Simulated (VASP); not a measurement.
A run of VASP 6.6.1:

INCAR

```
ALGO     = Normal         # electronic algorithm
EDIFF    = 1E-7           # SCF threshold, eV
EDIFFG   = -0.05          # ionic threshold
ENCUT    = 600            # plane-wave cutoff, eV
GGA      = CA             # functional
GGA_COMPAT= F            
IBRION   = 2              # ionic algorithm
ISIF     = 3              # what is computed and relaxed
ISMEAR   = 0              # smearing method
LASPH    = T              # aspherical terms in the spheres
LCHARG   = F              # write CHGCAR
LREAL    = F              # projectors in reciprocal space
LWAVE    = F              # write WAVECAR
NELM     = 120            # most SCF steps
NELMIN   = 4            
NSW      = 100            # ionic steps
PREC     = Accurate       # precision mode
SIGMA    = 0.1            # smearing width, eV
```

File KPOINTS:

```
k-points
0
Gamma
  10 10 10
```

Contents of POSCAR:

```
N
1.0
    0.0000000000      1.5538086100      1.5538086100
    1.5538086100      0.0000000000      1.5538086100
    1.5538086100      1.5538086100      0.0000000000
N
1
Direct
    0.0000000000      0.0000000000      0.0000000000
```

Potentials or basis: VASP PAW LDA potentials, release 64 (N).

Run with:

```console
$ cat potpaw_LDA.64/N/POTCAR > POTCAR
$ mpirun -np 1 vasp_std > vasp.out
```

Hardware: 1 thread of Intel Xeon 8481C (shared host).

Task: Estimate the wall time of this run.

Result: Wall time 6.7 s on 1 thread of Intel Xeon 8481C, with other jobs on the host, peak memory 0.11 GiB. Counts: scf iterations 21, k points 47, ion steps 3.
